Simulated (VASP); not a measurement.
A run of VASP 6.6.1:

Contents of INCAR:

```
SYSTEM = Rb
ALGO = Normal
EDIFF = 1E-6
ENCUT = 500
GGA = PS
GGA_COMPAT = .False.
ISIF = 2
ISMEAR = -1
LASPH = .True.
LCHARG = .True.
LELF = .True.
LREAL = .False.
LVHAR = .True.
LWAVE = .False.
NBANDS = 16
NELM = 120
PREC = Accurate
SIGMA = 0.1
```

The input KPOINTS:

```
k-points
0
Gamma
  6 6 6
  0 0 0
```

POSCAR

```
Rb
1.0
    0.0000000000      5.0739155040      5.0739155040
    5.0739155040      0.0000000000      5.0739155040
    5.0739155040      5.0739155040      0.0000000000
Rb
2
Direct
    0.1250000000      0.1250000000      0.1250000000
    0.8750000000      0.8750000000      0.8750000000
```

Potentials or basis: VASP PAW PBE potentials, release 64 (Rb_sv).

The run is started by

```console
$ cat potpaw_PBE.64/Rb_sv/POTCAR > POTCAR
$ mpirun -np 1 vasp_std > vasp.out
```

Hardware: 1 thread of Intel Xeon 8481C, with other jobs on the host.

Task: How long does it take, and how much memory?

Result: Wall time 2.3 min on 1 thread of Intel Xeon 8481C, with other jobs on the host, peak memory 0.4 GiB. Counts: scf iterations 11, k points 16.
